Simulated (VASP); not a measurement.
Here is a VASP 6.6.1 calculation.

The input POSCAR:

```
BeH2
1.0
    4.2317696784      0.0000000000     -0.0004100444
    0.0000000000      5.2835269540      0.0000000000
   -0.0068849687      0.0000000000      4.5954243417
Be H
4 8
Direct
    0.1444272958      0.1202274556      0.7573316551
    0.5000000000      0.8193557047      0.0000000000
    0.8555727042      0.1202274556      0.2426683449
    0.0000000000      0.5131158589      0.0000000000
    0.4401140496      0.9856752095      0.7531893644
    0.0000000000      0.0109638236      0.0000000000
    0.0000000000      0.0212218239      0.5000000000
    0.1623573650      0.3892925064      0.7588532443
    0.5598859504      0.9856752095      0.2468106356
    0.2565508465      0.6557606078      0.1298464632
    0.7434491535      0.6557606078      0.8701535368
    0.8376426350      0.3892925064      0.2411467557
```

INCAR.step1

```
SYSTEM = BeH2
PREC = Accurate
ENCUT = 660
ISMEAR = 0
SIGMA = 0.02
LREAL = .FALSE.
LASPH = .TRUE.
NELM = 120
NBANDS = 20
GGA = PE
ALGO = Normal
EDIFF = 1E-5
LWAVE = .TRUE.
LCHARG = .FALSE.
GGA_COMPAT = .FALSE.
```

INCAR.step2

```
SYSTEM = BeH2
PREC = Accurate
ENCUT = 660
EDIFF = 1E-6
ISMEAR = 0
SIGMA = 0.02
LREAL = .FALSE.
LASPH = .TRUE.
NELM = 120
ALGO = Normal
ISIF = 2
LWAVE = .FALSE.
LCHARG = .TRUE.
METAGGA = R2SCAN
LMIXTAU = .TRUE.
LELF = .TRUE.
LVHAR = .TRUE.
NBANDS = 20
ISTART = 1
GGA_COMPAT = .FALSE.
```

Contents of KPOINTS:

```
Automatic mesh
0
G
  6 4 6
  0 0 0
```

Potentials or basis: VASP PAW PBE potentials, release 64 (Be, H).

Command:

```console
$ cat potpaw_PBE.64/Be/POTCAR potpaw_PBE.64/H/POTCAR > POTCAR
$ cp INCAR.step1 INCAR
$ mpirun -np 1 vasp_std > vasp.out
$ cp INCAR.step2 INCAR
$ mpirun -np 1 vasp_std > vasp.out
```

Problem. What does it give for the band gap on the k mesh?

Solution. 4.63 eV (least direct gap 5.51 eV).

Problem. Predict the largest force.

Solution. 0.101 eV/Å.

Problem. Predict the pressure.

Solution. -0.5 GPa.

Forces on the atoms (eV/Å):
```
Be   0.030 -0.041 -0.075
Be   0.000 -0.018  0.000
Be  -0.030 -0.041  0.075
Be   0.000  0.089  0.000
H   -0.032 -0.007  0.053
H    0.000  0.101  0.000
H    0.000  0.035  0.000
H   -0.015 -0.043  0.028
H    0.032 -0.007 -0.053
H   -0.010 -0.013 -0.022
H    0.010 -0.013  0.022
H    0.015 -0.043 -0.028
```

Caveat: the PAW data sets were made with another functional, which shifts forces and pressure a little. A k mesh can miss the band edges.

Cost: the r2SCAN single point behind this (12 atoms in its input) took 4.5 min of wall time on one MPI rank of Intel Xeon Platinum 8559C (Emerald Rapids). The host was shared with other jobs, which can slow a run.
